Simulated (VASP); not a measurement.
# Mg (I4_1/amd) in VASP: a series of runs

Runs on Mg. Level: PBE. Tasks: single point.

Everything below comes from runs of VASP 6.6.1. Logs are shortened: lines on timing, memory, paths and dates and some standing lists are left out, and cuts for length are marked.

## Step 1: The cell of the first run

It takes space group I4_1/amd (No. 141, tetragonal). Conventional cell: a = 4.320 Å, b = 4.320 Å, c = 2.371 Å, α = 90.00°, β = 90.00°, γ = 90.00°. Mg (site symmetry -4m2) has 10 Mg at 2.24 to 2.80 Å within 3.0 Å.

## Step 2: Single point, PBE (11.06 Å³/atom)

The input, INCAR:

```
PREC = Accurate ; ENCUT = 520
EDIFF = 1E-7 ; ISMEAR = -1
SIGMA = 0.05 ; LREAL = False
LASPH = True ; NELM = 100
ALGO = Normal ; ISIF = 2
LWAVE = False ; LCHARG = True
GGA = PE ; LELF = True
LVHAR = True ; NBANDS = 9
```

The input, KPOINTS:

```
regular mesh
0
Gamma
  16 16 16
```

The input, POSCAR:

```
Mg
1.0
   -2.1602210886      2.1602210886      1.1854518851
    2.1602210886     -2.1602210886      1.1854518851
    2.1602210886      2.1602210886     -1.1854518851
Mg
2
Direct
   -0.3750000000     -0.1250000000     -0.2500000000
    0.3750000000      0.1250000000      0.2500000000
```

Potentials or basis: VASP PAW PBE potentials, release 64 (Mg).

The run is started by

```console
> cat potpaw_PBE.64/Mg/POTCAR > POTCAR
> mpirun -np 1 vasp_std > vasp.out
```

OUTCAR:

```text
PREC = Accurate
   ENCUT = 520
   EDIFF = 1E-7
   ISMEAR = -1
   LREAL = False
   LASPH = True
   NELM = 100
   ISIF = 2
   GGA = PE

 ion  position               nearest neighbor table
   1  0.625  0.875  0.750-   2 2.24   2 2.24   2 2.24   2 2.24   2 2.80   2 2.80   2 2.80   2 2.80

   2  0.375  0.125  0.250-   1 2.24   1 2.24   1 2.24   1 2.24   1 2.80   1 2.80   1 2.80   1 2.80

  LATTYP: Found a body centered tetragonal cell.
 ALAT       =     4.3204421772
 C/A-ratio  =     0.5487641480

  Lattice vectors:

 A1 = (  -2.1602210886,   2.1602210886,   1.1854518851)
 A2 = (   2.1602210886,  -2.1602210886,   1.1854518851)
 A3 = (   2.1602210886,   2.1602210886,  -1.1854518851)

Analysis of symmetry for initial positions (statically):
=====================================================================
 Subroutine PRICEL returns:
 Original cell was already a primitive cell.

 Routine SETGRP: Setting up the symmetry group for a
 body centered tetragonal supercell.

 Subroutine GETGRP returns: Found 16 space group operations
 (whereof  4 operations were pure point group operations)
 out of a pool of 16 trial point group operations.

The static configuration has the point symmetry C_2h.
 The point group associated with its full space group is D_4h.

Analysis of symmetry for dynamics (positions and initial velocities):
=====================================================================
 Subroutine PRICEL returns:
 Original cell was already a primitive cell.

 Routine SETGRP: Setting up the symmetry group for a
 body centered tetragonal supercell.

 Subroutine GETGRP returns: Found 16 space group operations
 (whereof  4 operations were pure point group operations)
 out of a pool of 16 trial point group operations.

The dynamic configuration has the point symmetry C_2h.
 The point group associated with its full space group is D_4h.

 Subroutine INISYM returns: Found 16 space group operations
 (whereof  4 operations are pure point group operations),
 and found     1 'primitive' translations

----------------------------------------------------------------------------------------

                                     Primitive cell

  volume of cell :      22.1279

  direct lattice vectors                    reciprocal lattice vectors
    -2.160221089  2.160221089  1.185451885     0.000000000  0.231457790  0.421780088
     2.160221089 -2.160221089  1.185451885     0.231457790  0.000000000  0.421780088
     2.160221089  2.160221089 -1.185451885     0.231457790  0.231457790  0.000000000

  length of vectors
     3.276950789  3.276950789  3.276950789     0.481114489  0.481114489  0.327330746

  position of ions in fractional coordinates (direct lattice)
     0.625000000  0.875000000  0.750000000
     0.375000000  0.125000000  0.250000000

  ion indices of the primitive-cell ions
   primitive index   ion index
                 1           1
                 2           2

----------------------------------------------------------------------------------------

 KPOINTS: regular mesh

Automatic generation of k-mesh.
 Grid dimensions read from file:
 generate k-points for:   16   16   16

 Generating k-lattice:

  Cartesian coordinates                     Fractional coordinates (reciprocal lattice)
     0.000000000  0.014466112  0.026361255     0.062500000  0.000000000  0.000000000
     0.014466112  0.000000000  0.026361255     0.000000000  0.062500000  0.000000000
     0.014466112  0.014466112  0.000000000     0.000000000  0.000000000  0.062500000

  Length of vectors
     0.030069656  0.030069656  0.020458172

  Shift w.r.t. Gamma in fractional coordinates (k-lattice)
     0.000000000  0.000000000  0.000000000

 Subroutine IBZKPT returns following result:
 ===========================================

 Found    349 irreducible k-points:

 Following reciprocal coordinates:
            Coordinates               Weight
  0.000000  0.000000  0.000000      1.000000
  0.062500 -0.000000  0.000000      8.000000
  0.125000 -0.000000  0.000000      8.000000
  0.187500 -0.000000  0.000000      8.000000
  0.250000 -0.000000  0.000000      8.000000
  0.312500 -0.000000  0.000000      8.000000
[... 16 lines left out ...]
 -0.125000  0.062500 -0.000000     16.000000
 -0.062500  0.062500  0.000000      4.000000
 [... further k-points ...]
   k-points           NKPTS =    349   k-points in BZ     NKDIM =    349   number of bands    NBANDS=      9
   number of dos      NEDOS =    301   number of ions     NIONS =      2
   total plane-waves  NPLWV =  13824
   dimension x,y,z NGX =    24 NGY =   24 NGZ =   24
   dimension x,y,z NGXF=    48 NGYF=   48 NGZF=   48
   ions per type =               2
   NGX,Y,Z   is equivalent  to a cutoff of  12.18, 12.18, 12.18 a.u.
   NGXF,Y,Z  is equivalent  to a cutoff of  24.35, 24.35, 24.35 a.u.
 SYSTEM =  unknown system
   PREC   = accura    normal or accurate (medium, high low for compatibility)
   ISTART =      0    job   : 0-new  1-cont  2-samecut
   ICHARG =      2    charge: 1-file 2-atom 10-const
   ISPIN  =      1    spin polarized calculation?
   LNONCOLLINEAR =      F non collinear calculations
   LSORBIT =      F    spin-orbit coupling
   LASPH  =      T    aspherical Exc in radial PAW
   ENCUT  =  520.0 eV  38.22 Ry    6.18 a.u.   6.09  6.09  6.09*2*pi/ulx,y,z
   NELM   =    100;   NELMIN=  2; NELMDL= -5     # of ELM steps
   EDIFF  = 0.1E-06   stopping-criterion for ELM
   LREAL  =      F    real-space projection
   EDIFFG = 0.1E-05   stopping-criterion for IOM
   NSW    =      0    number of steps for IOM
   IBRION =     -1    ionic relax: 0-MD 1-quasi-New 2-CG
   NFREE  =      0    steps in history (QN), initial steepest desc. (CG)
   ISIF   =      2    stress and relaxation
   ISYM   =      2    0-nonsym 1-usesym 2-fastsym
   POTIM  = 0.5000    time-step for ionic-motion
   TEBEG  =    0.0;   TEEND  =   0.0 temperature during run
   PSTRESS=    0.0 pullay stress
   NELECT =       4.0000    total number of electrons
   NUPDOWN=      -1.0000    fix difference up-down
   EMIN   =  10.00;   EMAX   =-10.00  energy-range for DOS
   EFERMI =   0.00;   METHOD = LEGACY
   ISMEAR =    -1;   SIGMA  =   0.05  broadening in eV -4-tet -1-fermi 0-gaus
   EFERMI_NEDOS =   21; number of points for ismear=-14 and -15
   IALGO  =     38    algorithm
   IMIX   =      4    mixing-type and parameters
     AMIX     =   0.40;   BMIX     =  1.00
     AMIX_MAG =   1.60;   BMIX_MAG =  1.00
  volume/ion in A,a.u.               =      11.06        74.66
  Fermi-wavevector in a.u.,A,eV,Ry     =   0.925653  1.749230 11.657919  0.856833
  Thomas-Fermi vector in A             =   2.051530
   LORBIT       =      0    0 simple, 1 ext, 2 COOP (PROOUT), +10 PAW based schemes
   GGA     = PE    functional components
   LHFCALC =     F    Hartree Fock is set to
   AEXX    =    0.0000 exact exchange contribution
   IVDW    =     0    specifies the selected vdW correction
   LEPSILON=     F    determine dielectric tensor
   LRPA    =     F    only Hartree local field effects (RPA)
 non-spin polarized calculation
  energy-cutoff  :      520.00
  volume of cell :       22.13
 maximum number of plane-waves:       612
   NGX = 13   NGY = 13   NGZ = 13

 number of electron       4.0000000 magnetization

 Free energy of the ion-electron system (eV)
  ---------------------------------------------------
  ext. energy  EPLUGINS =         0.00000000
  ---------------------------------------------------
  free energy    TOTEN  =         2.56845808 eV

  energy without entropy =        2.57341060  energy(sigma->0) =        2.57093434

 E-fermi :   8.1292     XC(G=0): -11.0997

 val. band max:        8.1291402113   @ k =   0.3750   0.1875   0.0625
 cond. band min:       8.1336571891   @ k =  -0.0625   0.1875   0.0625
 fundamental gap:      0.0045169778
 Fermi energy:         8.1291700222

 k-point     1 :       0.0000    0.0000    0.0000
  band No.  band energies     occupation
      1      -2.6573      2.00000
      2       9.8188      0.00000
      3      11.9901      0.00000
      4      11.9901      0.00000
      5      15.0102      0.00000
      6      21.2491      0.00000
      7      23.1721      0.00000
      8      26.9444      0.00000
      9      26.9450      0.00000

 k-point     2 :       0.0625   -0.0000    0.0000
  band No.  band energies     occupation
      1      -2.5190      2.00000
      2       9.6513      0.00000
      3      11.8652      0.00000
      4      12.3861      0.00000
      5      15.2572      0.00000
      6      21.1601      0.00000
      7      22.6222      0.00000
      8      24.4035      0.00000
      9      24.5729      0.00000

 k-point     3 :       0.1250   -0.0000    0.0000
  band No.  band energies     occupation
      1      -2.1068      2.00000
      2       9.3712      0.00000
      3      11.6096      0.00000
      4      13.3508      0.00000
      5      15.8212      0.00000
      6      20.3519      0.00000
      7      21.3025      0.00000
      8      21.8189      0.00000
      9      23.0074      0.00000

 k-point     4 :       0.1875   -0.0000    0.0000
  band No.  band energies     occupation
      1      -1.4282      2.00000
      2       9.1931      0.00000
      3      11.3747      0.00000
      4      14.6638      0.00000
      5      16.2633      0.00000
      6      18.1514      0.00000
      7      19.4936      0.00000
      8      20.8533      0.00000
      9      22.0809      0.00000

 k-point     5 :       0.2500   -0.0000    0.0000
  band No.  band energies     occupation
      1      -0.4956      2.00000
      2       9.1841      0.00000
      3      11.1694      0.00000
      4      15.1788      0.00000
      5      16.1784      0.00000
      6      17.1880      0.00000
      7      17.5185      0.00000
      8      20.5750      0.00000
      9      21.2537      0.00000

 k-point     6 :       0.3125   -0.0000    0.0000
  band No.  band energies     occupation
      1       0.6745      2.00000
      2       9.3617      0.00000
      3      10.6884      0.00000
      4      13.5021      0.00000
      5      15.5159      0.00000
      6      16.8686      0.00000
      7      18.2526      0.00000
      8      20.4115      0.00000
      9      20.5248      0.00000
[... 169 lines left out ...]
 k-point    21 :      -0.2500    0.0625   -0.0000
  band No.  band energies     occupation
      1      -1.1796      2.00000
      2       8.3091      0.05324
      3      11.0990      0.00000
      4      15.3783      0.00000
      5      16.7021      0.00000
      6      17.8828      0.00000
      7      19.5869      0.00000
      8      20.3235      0.00000
      9      22.7358      0.00000

 k-point    22 :      -0.1875    0.0625   -0.0000
  band No.  band energies     occupation
      1      -1.9173      2.00000
      2       8.4847      0.00163
      3      11.3482      0.00000
      4      14.0515      0.00000
      5      16.6718      0.00000
      6      19.4415      0.00000
      7      20.8011      0.00000
      8      21.9472      0.00000
      9      23.5787      0.00000

 k-point    23 :      -0.1250    0.0625   -0.0000
  band No.  band energies     occupation
      1      -2.3914      2.00000
      2       8.8343      0.00000
      3      11.7033      0.00000
      4      12.9282      0.00000
      5      16.0092      0.00000
      6      20.5142      0.00000
      7      22.0006      0.00000
      8      24.4265      0.00000
      9      25.0333      0.00000

 k-point    24 :      -0.0625    0.0625    0.0000
  band No.  band energies     occupation
      1      -2.5932      2.00000
      2       9.2924      0.00000
      3      12.0323      0.00000
      4      12.2007      0.00000
      5      15.4469      0.00000
      6      20.9389      0.00000
      7      22.7680      0.00000
      8      26.9962      0.00000
      9      27.3907      0.00000

 [... further k-points ...]

------------------------ aborting loop because EDIFF is reached ----------------------------------------

  FORCE on cell =-STRESS in cart. coord.  units (eV):
  Direction    XX          YY          ZZ          XY          YZ          ZX
  --------------------------------------------------------------------------------------
  -------------------------------------------------------------------------------------
  Total       15.0281835     15.0281835     15.2302971      0.0000000     -0.0000000      0.0000000
  in kB     1088.1198789   1088.1198789   1102.7539769      0.0000000     -0.0000000      0.0000000
  external PRESSURE =    1092.9979115 kB  Pullay stress =       0.0000000 kB

 VOLUME and BASIS-vectors are now :
 -----------------------------------------------------------------------------
  energy-cutoff  :      520.00
  volume of cell :       22.13
      direct lattice vectors                 reciprocal lattice vectors
    -2.160221089  2.160221089  1.185451885     0.000000000  0.231457790  0.421780088
     2.160221089 -2.160221089  1.185451885     0.231457790  0.000000000  0.421780088
     2.160221089  2.160221089 -1.185451885     0.231457790  0.231457790  0.000000000

 POSITION                                       TOTAL-FORCE (eV/Angst)
 -----------------------------------------------------------------------------------
      2.16022      1.08011      0.88909        -0.000000      0.000000      0.000000
      0.00000      1.08011      0.29636         0.000000     -0.000000     -0.000000
 -----------------------------------------------------------------------------------
    total drift:                                0.000000     -0.000000      0.000000

  FREE ENERGIE OF THE ION-ELECTRON SYSTEM (eV)
  ---------------------------------------------------
  free  energy   TOTEN  =         2.5684580771 eV

  energy  without entropy=        2.5734106005  energy(sigma->0) =        2.57093434
```

It took 30 s on 1 thread of Intel Xeon Platinum 8488C (Sapphire Rapids), shared host; peak memory 0.19 GiB.

What came out:

```
Free energy            : 2.5685 eV
Pressure               : 109.3 GPa
Band gap on the k mesh : zero (bands 2 and 3 overlap by 6.50 eV)
```

Stress tensor (GPa, compression positive):
```
108.81   0.00   0.00
  0.00 108.81   0.00
  0.00   0.00 110.28
```

Caveat: the cell stands under pressure.

## Step 3: Single point, PBE

This run uses another cell than the first one, of 12.87 Å³/atom.

The input, INCAR:

```
SYSTEM = Mg
ALGO     = Normal         ! electronic algorithm
EDIFF    = 1E-6           ! SCF threshold, eV
ENCUT    = 520            ! plane-wave cutoff, eV
GGA      = PE             ! functional
ISIF     = 2              ! what is computed and relaxed
ISMEAR   = -1             ! smearing method
LASPH    = .True.         ! aspherical terms in the spheres
LCHARG   = .False.        ! write CHGCAR
LREAL    = .False.        ! projectors in reciprocal space
LWAVE    = .False.        ! write WAVECAR
NBANDS   = 9              ! bands
NELM     = 80             ! most SCF steps
PREC     = Accurate       ! precision mode
SIGMA    = 0.05           ! smearing width, eV
```

The input, KPOINTS:

```
k-points
0
Gamma
  16 16 16
  0 0 0
```

The input, POSCAR:

```
Mg
1.0
   -2.2786470153      2.2786470153      1.2388758165
    2.2786470153     -2.2786470153      1.2388758165
    2.2786470153      2.2786470153     -1.2388758165
Mg
2
Direct
   -0.3750000000     -0.1250000000     -0.2500000000
    0.3750000000      0.1250000000      0.2500000000
```

Potentials or basis: VASP PAW PBE potentials, release 64 (Mg).

The run is started by

```console
> cat potpaw_PBE.64/Mg/POTCAR > POTCAR
> mpirun -np 1 vasp_std > vasp.out
```

It took 74 s on 1 thread of Intel Xeon Platinum 8488C (Sapphire Rapids), shared host; peak memory 0.21 GiB.

The run converged. Its results:

| Quantity | Value |
| --- | --- |
| Free energy | 0.6195 eV |
| Pressure | 67.9 GPa |
| Band gap on the k mesh | zero (bands 2 and 3 overlap by 6.62 eV) |

Stress tensor (GPa, compression positive):
```
67.59  0.00  0.00
 0.00 67.59  0.00
 0.00  0.00 68.37
```

Levels at points of the mesh, in eV from the Fermi level:
| k point | band 1 | band 2 | band 3 | band 4 | band 5 |
| --- | --- | --- | --- | --- | --- |
| (0.00, 0.00, 0.00) | -9.89 | 2.05 | 3.24 | 3.24 | 6.08 |
| (0.50, 0.00, 0.00) | -2.88 | -1.86 | 2.67 | 3.79 | 4.41 |
| (0.50, 0.50, 0.00) | -6.34 | -6.34 | 5.91 | 5.91 | 7.42 |
| (0.50, 0.50, 0.50) | -3.57 | -3.57 | -2.18 | -2.18 | 12.07 |

Caveat: the cell stands under pressure.

## Step 4: Single point, PBE (12.87 Å³/atom)

This run uses another cell than the first one, of 12.87 Å³/atom.

The input, INCAR:

```
  PREC = Accurate
  ENCUT = 520
  EDIFF = 1E-6
  ISMEAR = -1
  SIGMA = 0.05
  LREAL = F
  LASPH = T
  NELM = 80
  ALGO = Normal
  ISIF = 2
  LWAVE = F
  LCHARG = F
  GGA = PE
  NBANDS = 9
```

The input, KPOINTS:

```
Automatic mesh
0
Gamma
  16 16 16
```

POSCAR is that of step 3.

The run is started by

```console
> cat potpaw_PBE.64/Mg/POTCAR > POTCAR
> mpirun -np 1 vasp_std > vasp.out
```

Wall time 99 s (1 thread of Intel Xeon Platinum 8488C (Sapphire Rapids), shared host); peak memory 0.21 GiB.

Results (log left out):

```
Free energy            : 0.6195 eV
Pressure               : 67.9 GPa
Band gap on the k mesh : zero (bands 2 and 3 overlap by 6.62 eV)
```

Stress tensor (GPa, compression positive):
```
67.59  0.00  0.00
 0.00 67.59  0.00
 0.00  0.00 68.37
```

Levels at points of the mesh, in eV from the Fermi level:
| k point | band 1 | band 2 | band 3 | band 4 | band 5 |
| --- | --- | --- | --- | --- | --- |
| (0.00, 0.00, 0.00) | -9.89 | 2.05 | 3.24 | 3.24 | 6.08 |
| (0.50, 0.00, 0.00) | -2.88 | -1.86 | 2.67 | 3.79 | 4.41 |
| (0.50, 0.50, 0.00) | -6.34 | -6.34 | 5.91 | 5.91 | 7.42 |
| (0.50, 0.50, 0.50) | -3.57 | -3.57 | -2.18 | -2.18 | 12.07 |

Caveat: the cell stands under pressure.

[end of part 1 of 2]

The gap in the log of VASP goes by the Fermi energy; the results here count the filled bands.